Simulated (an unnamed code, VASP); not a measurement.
## WS2: VASP beside the unnamed code

The input INCAR:

```
SYSTEM = WS2
ALGO = Normal
EDIFF = 1E-6
ENCUT = 500
GGA = CA
GGA_COMPAT = .FALSE.
ISIF = 2
ISMEAR = 1
LASPH = .TRUE.
LCHARG = .TRUE.
LELF = .TRUE.
LREAL = .FALSE.
LVHAR = .TRUE.
LWAVE = .FALSE.
NBANDS = 20
NELM = 120
PREC = Accurate
SIGMA = 0.05
```

The input KPOINTS:

```
k-points
0
G
  11 11 11
  0 0 0
```

Contents of POSCAR:

```
WS2
1.0
    1.5790000000      0.9116360000      6.1633330000
   -1.5790000000      0.9116360000      6.1633330000
    0.0000000000     -1.8232720000      6.1633330000
W S
1 2
Direct
    0.0000000000      0.0000000000      0.0000000000
    0.2497000000      0.2497000000      0.2497000000
    0.4190000000      0.4190000000      0.4190000000
```

Input for the unnamed code:

```yaml
crystal:
  lattice:
    - [1.579, 0.911636, 6.163333]
    - [-1.579, 0.911636, 6.163333]
    - [0.0, -1.823272, 6.163333]
  atoms:
    - { symbol: W, position: [0.0, 0.0, 0.0] }
    - { symbol: S, position: [0.24970000000000003, 0.2497, 0.24970000000000003] }
    - { symbol: S, position: [0.419, 0.41899999999999993, 0.419] }
basis:
  ecutwfc: 489.804952427784
kpoints:
  mp_grid:
    grid: [11, 11, 11]
    shift: [0.0, 0.0, 0.0]
hamiltonian:
  xc: lda
  pseudopotentials:
    kind: paw
scf:
  occupations:
    method: cold
    width: 0.05
output:
  stress: true
```

Alike in both runs: task single point; functional LDA; k mesh 11 × 11 × 11; no spin polarisation.

```csv
,VASP,unnamed code
version,VASP 6.6.1,unnamed code
potentials or method,"VASP PAW LDA potentials, release 64 (W_sv, S), cutoff 500 eV","plane waves, PAW"
occupations,"methfessel-paxton of order 1, width 0.05 eV","cold, width 0.05 eV"
valence electrons in the cell,26,26
```

```csv
,VASP,unnamed code,unnamed code less VASP
pressure (GPa),-3.3,-3.7,-0.38
"traceless stress, the component that is largest in VASP (GPa)",0.34,0.32,-0.018
```

LDA's correlation is that of Perdew and Zunger in VASP and of Perdew and Wang (1992) in the unnamed code.

Neither program's run includes spin-orbit coupling.
